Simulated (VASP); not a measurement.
Input of a VASP 6.6.1 run:

Contents of INCAR:

```
PREC = Accurate
ENCUT = 500
EDIFF = 1E-6
ISMEAR = 0
SIGMA = 0.05
LREAL = F
LASPH = T
NELM = 120
ALGO = Normal
ISIF = 2
LWAVE = F
LCHARG = T
GGA = PE
LELF = T
LVHAR = T
NBANDS = 25
GGA_COMPAT = F
```

The input KPOINTS:

```
regular mesh
0
Gamma
  4 4 4
```

The input POSCAR:

```
Na3SI
1.0
    5.6787212026      0.0000000000      0.0000000000
    0.0000000000      5.6787212026      0.0000000000
    0.0000000000      0.0000000000      5.6787212026
I S Na
1 1 3
Direct
    0.0000000000      0.0000000000      0.0000000000
    0.5000000000      0.5000000000      0.5000000000
    0.5000000000      0.5000000000      0.0000000000
    0.5000000000      0.0000000000      0.5000000000
    0.0000000000      0.5000000000      0.5000000000
```

Potentials or basis: VASP PAW PBE potentials, release 64 (I, S, Na_pv).

Command:

```bash
$ cat potpaw_PBE.64/I/POTCAR potpaw_PBE.64/S/POTCAR potpaw_PBE.64/Na_pv/POTCAR > POTCAR
$ mpirun -np 1 vasp_std > vasp.out
```

Q: Predict the band gap on the k mesh.

A: 2.13 eV.

Q: Estimate the pressure.

A: -2.4 GPa.

Caveat: spin-orbit coupling is left out, which moves the levels of the heavy elements.

Time and hardware: the PBE single point behind this (5 atoms in its input) took 95 s on one MPI rank of Intel Xeon 8481C. The host was shared with other jobs.
